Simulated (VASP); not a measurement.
# Si4BW: relaxation of cell and atoms with PBE

Crystal: Si4BW.

```
Si B W
1.0
     5.54658    0.00000    0.00000
     0.00000    5.54658    0.00000
     0.00000    0.00000    3.09812
Si B W
4 1 1
Direct
  0.24949 0.24949 0.00000
  0.75051 0.75051 0.00000
  0.75051 0.24949 0.00000
  0.24949 0.75051 0.00000
  0.50000 0.50000 0.00000
  0.00000 0.00000 0.50000
```

The cell was generated, and may not be a known phase.

```json
{"Program": "VASP 6.6.1", "Task": "relaxation of cell and atoms", "Functional": "PBE", "Potentials or basis": "VASP PAW PBE potentials, release 64 (Si, B, W_sv)", "Cutoff": "600 eV", "k mesh": "4 × 4 × 6", "Occupations": "gaussian, width 0.1 eV", "Spin": "no spin polarisation", "Dipole correction": "no", "Further INCAR settings": "ALGO = Normal; EDIFF = 1e-06; IBRION = 2; EDIFFG = -0.04; NSW = 90; ISIF = 3"}
```

The relaxed volume is 15.84 Å³/atom, the relaxed cell is a = 5.532 Å, b = 5.532 Å, c = 3.106 Å, α = 90.00°, β = 90.00°, γ = 90.00° and the space group after relaxing (to 0.1 Å) is P4/mmm (No. 123). The energy gained by relaxing is 0.9 meV/atom, the ionic steps are 3 and the pressure after relaxing is -0.1 GPa. The band gap on the k mesh is zero (an odd number of electrons rules out a gap without spin polarisation).

Forces in eV/Å, atoms in the order of the input:
```
Si   0.002  0.002  0.000
Si  -0.002 -0.002  0.000
Si  -0.002  0.002  0.000
Si   0.002 -0.002  0.000
B    0.000  0.000  0.000
W    0.000  0.000  0.000
```

The path:
```csv
step,energy change (eV),largest force (eV/Å),pressure (GPa),volume (Å³)
1,0.0000,0.2240,-0.23,95.31
2,-0.0055,0.0449,-0.04,94.99
3,-0.0057,0.0028,-0.11,95.04
```

Final structure:
```
Si B W
1.0
     5.53177    0.00000    0.00000
     0.00000    5.53177    0.00000
     0.00000    0.00000    3.10595
Si B W
4 1 1
Direct
  0.25064 0.25064 0.00000
  0.74936 0.74936 0.00000
  0.74936 0.25064 0.00000
  0.25064 0.74936 0.00000
  0.50000 0.50000 0.00000
  0.00000 0.00000 0.50000
```

Levels at points of the mesh, in eV from the Fermi level:
| k point | band 14 | band 15 | band 16 | band 17 | band 18 | band 19 |
| --- | --- | --- | --- | --- | --- | --- |
| (0.00, 0.00, 0.00) | -0.69 | -0.69 | 0.52 | 1.03 | 2.08 | 2.12 |
| (0.50, 0.00, 0.00) | -1.48 | -0.97 | -0.65 | 1.41 | 1.71 | 2.57 |
| (0.50, 0.50, 0.00) | -0.78 | -0.78 | -0.35 | 0.88 | 0.88 | 0.93 |
| (0.00, 0.00, 0.50) | -2.18 | -2.18 | -1.75 | -1.71 | -1.14 | 2.12 |
| (0.50, 0.00, 0.50) | -1.17 | -0.79 | -0.65 | -0.63 | 0.42 | 1.58 |
| (0.50, 0.50, 0.50) | -3.04 | -1.11 | -0.27 | 0.13 | 0.90 | 0.98 |

It took 72 s on 1 thread of Intel(R) Xeon(R) Platinum 8488C (Sapphire Rapids), with other jobs on the host, peak memory 0.28 GiB.

Caveat: spin-orbit coupling is left out, which moves the levels of the heavy elements; an odd number of electrons without spin polarisation forces a metal; a magnetic or distorted state may lie lower.
